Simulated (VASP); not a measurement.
# PrWCl2 (P6/mmm) in VASP: further runs

PrWCl2 is run at these levels: PBE; tasks: single point.

All numbers are computed with VASP 6.6.1; they aren't measurements. Logs are shortened: lines on timing, memory, paths and dates and some standing lists are left out, and cuts for length are marked.

### Step 1. The cell of the first run

It takes space group P6/mmm (No. 191, hexagonal). The conventional cell has a = 4.802 Å, b = 4.802 Å, c = 6.334 Å, α = 90.00°, β = 90.00°, γ = 120.00°. Within 4.3 Å of Pr (site symmetry 6/mmm) lie 2 W at 3.17 Å and 12 Cl at 4.21 Å. Within 3.7 Å of W (site symmetry 6/mmm) lie 6 Cl at 2.77 Å and 2 Pr at 3.17 Å. Cl (site symmetry -6m2) has 3 Cl at 2.77 Å and 3 W at 2.77 Å within 3.7 Å.

The cell was generated, and may not be a known phase.

### Step 2. Single point, PBE

INCAR reads:

```
ALGO = Normal
EDIFF = 1E-6
ENCUT = 500
GGA = PE
GGA_COMPAT = F
ISIF = 2
ISMEAR = 0
LASPH = T
LCHARG = T
LELF = T
LMAXMIX = 6
LREAL = F
LVHAR = T
LWAVE = F
NBANDS = 28
NELM = 200
PREC = Accurate
SIGMA = 0.1
```

KPOINTS reads:

```
k-points
0
Gamma
  6 6 4
```

POSCAR reads:

```
PrWCl2
1.0
    4.8017652400      0.0000000000      0.0000000000
   -2.4008826200      4.1584506800      0.0000000000
    0.0000000000      0.0000000000      6.3337807600
Pr W Cl
1 1 2
Direct
    0.0000000000      0.0000000000      0.0000000000
    0.0000000000      0.0000000000      0.5000000000
    0.3333333300      0.6666666700      0.5000000000
    0.6666666700      0.3333333300      0.5000000000
```

Potentials or basis: VASP PAW PBE potentials, release 64 (Pr_3, W_sv, Cl), 4f in core.

The run is started by

```sh
> cat potpaw_PBE.64/Pr_3/POTCAR potpaw_PBE.64/W_sv/POTCAR potpaw_PBE.64/Cl/POTCAR > POTCAR
> mpirun -np 1 vasp_std > vasp.out
```

OUTCAR:

```text
EDIFF = 1E-6
   ENCUT = 500
   GGA = PE
   ISIF = 2
   ISMEAR = 0
   LASPH = T
   LREAL = F
   NELM = 200
   PREC = Accurate

 ion  position               nearest neighbor table
   1  0.000  0.000  0.000-   2 3.17   2 3.17
   2  0.000  0.000  0.500-   3 2.77   4 2.77   3 2.77   4 2.77   4 2.77   3 2.77   1 3.17   1 3.17

   3  0.333  0.667  0.500-   2 2.77   2 2.77   2 2.77
   4  0.667  0.333  0.500-   2 2.77   2 2.77   2 2.77

  LATTYP: Found a hexagonal cell.
 ALAT       =     4.8017652400
 C/A-ratio  =     1.3190525658

  Lattice vectors:

 A1 = (   4.8017652400,   0.0000000000,   0.0000000000)
 A2 = (  -2.4008826200,   4.1584506800,   0.0000000000)
 A3 = (   0.0000000000,   0.0000000000,   6.3337807600)

Analysis of symmetry for initial positions (statically):
=====================================================================
 Subroutine PRICEL returns:
 Original cell was already a primitive cell.

 Routine SETGRP: Setting up the symmetry group for a
 hexagonal supercell.

 Subroutine GETGRP returns: Found 24 space group operations
 (whereof 24 operations were pure point group operations)
 out of a pool of 24 trial point group operations.

The static configuration has the point symmetry D_6h.

Analysis of symmetry for dynamics (positions and initial velocities):
=====================================================================
 Subroutine PRICEL returns:
 Original cell was already a primitive cell.

 Routine SETGRP: Setting up the symmetry group for a
 hexagonal supercell.

 Subroutine GETGRP returns: Found 24 space group operations
 (whereof 24 operations were pure point group operations)
 out of a pool of 24 trial point group operations.

The dynamic configuration has the point symmetry D_6h.

 Subroutine INISYM returns: Found 24 space group operations
 (whereof 24 operations are pure point group operations),
 and found     1 'primitive' translations

----------------------------------------------------------------------------------------

                                     Primitive cell

  volume of cell :     126.4723

  direct lattice vectors                    reciprocal lattice vectors
     4.801765240  0.000000000  0.000000000     0.208256745  0.120237088  0.000000000
    -2.400882620  4.158450680  0.000000000     0.000000000  0.240474176  0.000000000
     0.000000000  0.000000000  6.333780760     0.000000000  0.000000000  0.157883583

  length of vectors
     4.801765240  4.801765239  6.333780760     0.240474176  0.240474176  0.157883583

  position of ions in fractional coordinates (direct lattice)
     0.000000000  0.000000000  0.000000000
     0.000000000  0.000000000  0.500000000
     0.333333330  0.666666670  0.500000000
     0.666666670  0.333333330  0.500000000

  ion indices of the primitive-cell ions
   primitive index   ion index
                 1           1
                 2           2
                 3           3
                 4           4

----------------------------------------------------------------------------------------

 KPOINTS: k-points

Automatic generation of k-mesh.
 Grid dimensions read from file:
 generate k-points for:    6    6    4

 Generating k-lattice:

  Cartesian coordinates                     Fractional coordinates (reciprocal lattice)
     0.034709458  0.020039515  0.000000000     0.166666667 -0.000000000  0.000000000
     0.000000000  0.040079029  0.000000000     0.000000000  0.166666667  0.000000000
     0.000000000  0.000000000  0.039470896     0.000000000  0.000000000  0.250000000

  Length of vectors
     0.040079029  0.040079029  0.039470896

  Shift w.r.t. Gamma in fractional coordinates (k-lattice)
     0.000000000  0.000000000  0.000000000

 Subroutine IBZKPT returns following result:
 ===========================================

 Found     21 irreducible k-points:

 Following reciprocal coordinates:
            Coordinates               Weight
  0.000000  0.000000  0.000000      1.000000
  0.166667  0.000000  0.000000      6.000000
  0.333333  0.000000  0.000000      6.000000
  0.500000  0.000000  0.000000      3.000000
  0.166667  0.166667  0.000000      6.000000
  0.333333  0.166667  0.000000     12.000000
[... 13 lines left out ...]
  0.333333  0.166667  0.500000     12.000000
  0.333333  0.333333  0.500000      2.000000
   k-points           NKPTS =     21   k-points in BZ     NKDIM =     21   number of bands    NBANDS=     28
   number of dos      NEDOS =    301   number of ions     NIONS =      4
   total plane-waves  NPLWV =  62208
   dimension x,y,z NGX =    36 NGY =   36 NGZ =   48
   dimension x,y,z NGXF=    72 NGYF=   72 NGZF=   96
   ions per type =               1   1   2
   NGX,Y,Z   is equivalent  to a cutoff of  12.46, 12.46, 12.60 a.u.
   NGXF,Y,Z  is equivalent  to a cutoff of  24.93, 24.93, 25.20 a.u.
 SYSTEM =  unknown system
   PREC   = accura    normal or accurate (medium, high low for compatibility)
   ISTART =      0    job   : 0-new  1-cont  2-samecut
   ICHARG =      2    charge: 1-file 2-atom 10-const
   ISPIN  =      1    spin polarized calculation?
   LNONCOLLINEAR =      F non collinear calculations
   LSORBIT =      F    spin-orbit coupling
   LASPH  =      T    aspherical Exc in radial PAW
   ENCUT  =  500.0 eV  36.75 Ry    6.06 a.u.   8.75  8.75 11.55*2*pi/ulx,y,z
   NELM   =    200;   NELMIN=  2; NELMDL= -5     # of ELM steps
   EDIFF  = 0.1E-05   stopping-criterion for ELM
   LREAL  =      F    real-space projection
   EDIFFG = 0.1E-04   stopping-criterion for IOM
   NSW    =      0    number of steps for IOM
   IBRION =     -1    ionic relax: 0-MD 1-quasi-New 2-CG
   NFREE  =      0    steps in history (QN), initial steepest desc. (CG)
   ISIF   =      2    stress and relaxation
   ISYM   =      2    0-nonsym 1-usesym 2-fastsym
   POTIM  = 0.5000    time-step for ionic-motion
   TEBEG  =    0.0;   TEEND  =   0.0 temperature during run
   PSTRESS=    0.0 pullay stress
   NELECT =      39.0000    total number of electrons
   NUPDOWN=      -1.0000    fix difference up-down
   EMIN   =  10.00;   EMAX   =-10.00  energy-range for DOS
   EFERMI =   0.00;   METHOD = LEGACY
   ISMEAR =     0;   SIGMA  =   0.10  broadening in eV -4-tet -1-fermi 0-gaus
   EFERMI_NEDOS =   21; number of points for ismear=-14 and -15
   IALGO  =     38    algorithm
   IMIX   =      4    mixing-type and parameters
     AMIX     =   0.40;   BMIX     =  1.00
     AMIX_MAG =   1.60;   BMIX_MAG =  1.00
  volume/ion in A,a.u.               =      31.62       213.37
  Fermi-wavevector in a.u.,A,eV,Ry     =   1.106024  2.090082 16.643857  1.223289
  Thomas-Fermi vector in A             =   2.242519
   LORBIT       =      0    0 simple, 1 ext, 2 COOP (PROOUT), +10 PAW based schemes
   GGA     = PE    functional components
   LHFCALC =     F    Hartree Fock is set to
   AEXX    =    0.0000 exact exchange contribution
   IVDW    =     0    specifies the selected vdW correction
   LEPSILON=     F    determine dielectric tensor
   LRPA    =     F    only Hartree local field effects (RPA)
 non-spin polarized calculation
 Gauss-broadening in eV      SIGMA  =   0.10
  energy-cutoff  :      500.00
  volume of cell :      126.47
 maximum number of plane-waves:      3234
 NGX is ok and might be reduce to    36
   NGX = 17   NGY = 17   NGZ = 23

 number of electron      38.9999996 magnetization

 Free energy of the ion-electron system (eV)
  ---------------------------------------------------
  ext. energy  EPLUGINS =         0.00000000
  ---------------------------------------------------
  free energy    TOTEN  =       -18.05017125 eV

  energy without entropy =      -18.01280414  energy(sigma->0) =      -18.03148770

 E-fermi :   3.5986     XC(G=0):  -8.7783

 val. band max:        3.5963709703   @ k =   0.3333   0.0000   0.2500
 cond. band min:       3.6051987677   @ k =   0.5000   0.0000   0.2500
 fundamental gap:      0.0088277974
 Fermi energy:         3.5985535517

 k-point     1 :       0.0000    0.0000    0.0000
  band No.  band energies     occupation
      1     -70.7866      2.00000
      2     -35.2530      2.00000
      3     -35.2530      2.00000
      4     -34.3262      2.00000
      5     -33.8414      2.00000
      6     -15.8150      2.00000
[... 20 lines left out ...]
     27       6.7342      0.00000
     28       7.7330      0.00000

 k-point     2 :       0.1667    0.0000    0.0000
  band No.  band energies     occupation
      1     -70.7866      2.00000
      2     -35.2539      2.00000
      3     -35.2531      2.00000
      4     -34.3261      2.00000
      5     -33.8408      2.00000
      6     -15.8291      2.00000
[... 20 lines left out ...]
     27       6.7004      0.00000
     28       7.7425      0.00000

 k-point     3 :       0.3333    0.0000    0.0000
  band No.  band energies     occupation
      1     -70.7866      2.00000
      2     -35.2557      2.00000
      3     -35.2535      2.00000
      4     -34.3260      2.00000
      5     -33.8396      2.00000
      6     -15.8570      2.00000
[... 20 lines left out ...]
     27       6.6399      0.00000
     28       7.3148      0.00000

 k-point     4 :       0.5000    0.0000    0.0000
  band No.  band energies     occupation
      1     -70.7866      2.00000
      2     -35.2567      2.00000
      3     -35.2537      2.00000
      4     -34.3260      2.00000
      5     -33.8391      2.00000
      6     -15.8707      2.00000
[... 20 lines left out ...]
     27       6.6122      0.00000
     28       6.6788      0.00000

 k-point     5 :       0.1667    0.1667    0.0000
  band No.  band energies     occupation
      1     -70.7866      2.00000
      2     -35.2551      2.00000
      3     -35.2536      2.00000
      4     -34.3261      2.00000
      5     -33.8399      2.00000
      6     -15.8475      2.00000
[... 20 lines left out ...]
     27       6.6175      0.00000
     28       7.4530      0.00000

 k-point     6 :       0.3333    0.1667    0.0000
  band No.  band energies     occupation
      1     -70.7866      2.00000
      2     -35.2562      2.00000
      3     -35.2542      2.00000
      4     -34.3260      2.00000
      5     -33.8391      2.00000
      6     -15.8637      2.00000
[... 370 lines left out ...]
      5     -33.8158      2.00000
      6     -15.8700      2.00000
[... 20 lines left out ...]
     27       5.9043      0.00000
     28       6.3864      0.00000

 k-point    19 :       0.1667    0.1667    0.5000
  band No.  band energies     occupation
      1     -70.7866      2.00000
      2     -35.2551      2.00000
      3     -35.2536      2.00000
      4     -34.3468      2.00000
      5     -33.8166      2.00000
      6     -15.8472      2.00000
[... 20 lines left out ...]
     27       5.3684      0.00000
     28       6.2516      0.00000

 k-point    20 :       0.3333    0.1667    0.5000
  band No.  band energies     occupation
      1     -70.7866      2.00000
      2     -35.2562      2.00000
      3     -35.2542      2.00000
      4     -34.3467      2.00000
      5     -33.8158      2.00000
      6     -15.8631      2.00000
[... 20 lines left out ...]
     27       5.8937      0.00000
     28       6.1835      0.00000

 k-point    21 :       0.3333    0.3333    0.5000
  band No.  band energies     occupation
      1     -70.7866      2.00000
      2     -35.2555      2.00000
      3     -35.2555      2.00000
      4     -34.3466      2.00000
      5     -33.8155      2.00000
      6     -15.8540      2.00000
[... 20 lines left out ...]
     27       5.3303      0.00000
     28       5.8568      0.00000

------------------------ aborting loop because EDIFF is reached ----------------------------------------

  FORCE on cell =-STRESS in cart. coord.  units (eV):
  Direction    XX          YY          ZZ          XY          YZ          ZX
  --------------------------------------------------------------------------------------
  -------------------------------------------------------------------------------------
  Total       -4.3348454     -4.3348454     -6.5690980      0.0000000      0.0000000      0.0000000
  in kB      -54.9147096    -54.9147096    -83.2186793      0.0000000      0.0000000      0.0000000
  external PRESSURE =     -64.3493662 kB  Pullay stress =       0.0000000 kB

 VOLUME and BASIS-vectors are now :
 -----------------------------------------------------------------------------
  energy-cutoff  :      500.00
  volume of cell :      126.47
      direct lattice vectors                 reciprocal lattice vectors
     4.801765240  0.000000000  0.000000000     0.208256745  0.120237088  0.000000000
    -2.400882620  4.158450680  0.000000000     0.000000000  0.240474176  0.000000000
     0.000000000  0.000000000  6.333780760     0.000000000  0.000000000  0.157883583

 POSITION                                       TOTAL-FORCE (eV/Angst)
 -----------------------------------------------------------------------------------
      0.00000      0.00000      0.00000         0.000000      0.000000     -0.000000
      0.00000      0.00000      3.16689         0.000000      0.000000     -0.000000
     -0.00000      2.77230      3.16689        -0.000000      0.000000     -0.000000
      2.40088      1.38615      3.16689         0.000000      0.000000      0.000000
 -----------------------------------------------------------------------------------
    total drift:                               -0.000000      0.000000      0.000000

  FREE ENERGIE OF THE ION-ELECTRON SYSTEM (eV)
  ---------------------------------------------------
  free  energy   TOTEN  =       -18.0501712541 eV

  energy  without entropy=      -18.0128041435  energy(sigma->0) =      -18.03148770
```

Wall time 55 s (1 thread of AMD EPYC 7R13 (Zen 3), shared host); peak memory 0.25 GiB.

Results:

| Quantity | Value |
| --- | --- |
| Free energy | -18.0502 eV |
| Pressure | -6.4 GPa |
| Band gap on the k mesh | zero (an odd number of electrons rules out a gap without spin polarisation) |

Stress tensor (GPa, compression positive):
```
-5.49  0.00  0.00
 0.00 -5.49  0.00
 0.00  0.00 -8.32
```

Levels at points of the mesh, in eV from the Fermi level:
| k point | band 16 | band 17 | band 18 | band 19 | band 20 | band 21 | band 22 | band 23 | band 24 | band 25 |
| --- | --- | --- | --- | --- | --- | --- | --- | --- | --- | --- |
| (0.00, 0.00, 0.00) | -3.49 | -2.53 | -1.13 | -0.78 | -0.78 | 1.00 | 1.04 | 1.04 | 1.81 | 1.81 |
| (0.50, 0.00, 0.00) | -3.80 | -1.94 | -1.03 | -0.42 | -0.05 | 0.03 | 1.26 | 1.63 | 2.36 | 2.57 |
| (0.00, 0.00, 0.50) | -3.51 | -0.82 | -0.50 | -0.22 | -0.22 | 0.92 | 0.92 | 0.95 | 1.12 | 1.80 |
| (0.50, 0.00, 0.50) | -3.81 | -0.46 | -0.27 | -0.07 | 0.03 | 0.59 | 0.60 | 0.69 | 1.61 | 1.65 |

Caveat: the cell stands under tension; spin-orbit coupling is left out, which moves the levels of the heavy elements; the 4f electrons are frozen in the core, so they carry no moment and show no levels; an odd number of electrons without spin polarisation forces a metal; a magnetic or distorted state may lie lower; the run has no spin polarisation.

### Step 3. Single point, PBE

This run uses another cell than the first one, of 26.33 Å³/atom.

INCAR reads:

```
PREC     = Accurate       # precision mode
ENCUT    = 500            # plane-wave cutoff, eV
EDIFF    = 1E-6           # SCF threshold, eV
ISMEAR   = 0              # smearing method
SIGMA    = 0.1            # smearing width, eV
LREAL    = F              # projectors in reciprocal space
LASPH    = T              # aspherical terms in the spheres
NELM     = 200            # most SCF steps
ALGO     = Normal         # electronic algorithm
ISIF     = 2              # what is computed and relaxed
LWAVE    = F              # write WAVECAR
LCHARG   = F              # write CHGCAR
GGA      = PE             # functional
NBANDS   = 28             # bands
GGA_COMPAT= F            
LMAXMIX  = 6              # l up to which the mixer works
```

KPOINTS reads:

```
Automatic mesh
0
Gamma
  12 12 10
```

POSCAR reads:

```
PrWCl2
1.0
    4.6977266194      0.0000000000      0.0000000000
   -2.3488633097      4.0683505925      0.0000000000
    0.0000000000      0.0000000000      5.5101637006
Pr W Cl
1 1 2
Direct
    0.0000000000      0.0000000000      0.0000000000
    0.0000000000      0.0000000000      0.5000000000
    0.3333333333      0.6666666667      0.5000000000
    0.6666666667      0.3333333333      0.5000000000
```

Potentials or basis: VASP PAW PBE potentials, release 64 (Pr_3, W_sv, Cl), 4f in core.

The run is started by

```sh
> cat potpaw_PBE.64/Pr_3/POTCAR potpaw_PBE.64/W_sv/POTCAR potpaw_PBE.64/Cl/POTCAR > POTCAR
> mpirun -np 1 vasp_std > vasp.out
```

It took 3.6 min on 1 thread of AMD EPYC 7R13 (Zen 3), shared host; peak memory 0.41 GiB.

Results (log left out):

* Free energy: -18.8245 eV
* Pressure: 0.0 GPa
* Band gap on the k mesh: zero (an odd number of electrons rules out a gap without spin polarisation)

Stress tensor (GPa, compression positive):
```
 0.04  0.00  0.00
 0.00  0.04  0.00
 0.00  0.00 -0.11
```

Levels at points of the mesh, in eV from the Fermi level:
```csv
k point,band 17,band 18,band 19,band 20,band 21,band 22,band 23,band 24
"(0.00, 0.00, 0.00)",-2.90,-1.79,-1.79,-1.52,1.11,1.19,1.19,2.01
"(0.50, 0.00, 0.00)",-2.62,-2.06,-0.64,-0.63,0.01,1.41,1.72,2.75
"(0.00, 0.00, 0.50)",-0.60,-0.60,-0.31,0.72,0.81,0.81,0.97,1.89
"(0.50, 0.00, 0.50)",-0.87,-0.37,0.38,0.40,0.72,0.92,1.16,1.56
```

Caveat: spin-orbit coupling is left out, which moves the levels of the heavy elements; the 4f electrons are frozen in the core, so they carry no moment and show no levels; an odd number of electrons without spin polarisation forces a metal; a magnetic or distorted state may lie lower; the run has no spin polarisation. With open d or f shells a metallic result of PBE can be an artefact of self-interaction; +U or a hybrid may open a gap.
